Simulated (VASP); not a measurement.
Slab: MgIF, a slab with vacuum.

```
CELL_PARAMETERS angstrom
3.71364 0.00000 0.00000
-1.85682 3.21611 0.00000
0.00000 0.00000 29.25550
ATOMIC_POSITIONS crystal
Mg 0.00000 0.00000 0.31949
F 0.33333 0.66667 0.34609
I 0.66667 0.33333 0.25732
```

Base run:

* Program: VASP 6.6.1
* Functional: PBE
* Potentials or basis: VASP PAW PBE potentials, release 64 (Mg, F, I)
* Cutoff: 520 eV
* k mesh: 12 × 12 × 1
* Occupations: gaussian, width 0.01 eV
* Spin: no spin polarisation

Its results: band gap on the k mesh 1.48 eV, direct; largest force 0.138 eV/Å.

Q: The run is repeated on the same cell with these changes: functional from PBE to r2SCAN; further incar settings from ALGO = Normal; EDIFF = 1e-07; NBANDS = 15 to ALGO = Normal; EDIFF = 1e-06; NBANDS = 15. What comes out?

A: Band gap on the k mesh 1.97 eV, direct; largest force 0.029 eV/Å.

Caveats: spin-orbit coupling is left out, which moves the levels of the heavy elements; the PAW data sets were made with another functional, which shifts forces and pressure a little (some runs).

A k mesh can miss the band edges.

Wall-clock times with 3 atoms in the input: PBE single point, 3.2 min; r2SCAN single point, 11 min. They ran on one MPI rank of Intel Xeon 6975P-C. Launch command: `mpirun -np 1 vasp_std > vasp.out`. Each time covers all that its run computed. The hosts were shared, so the times are rough.
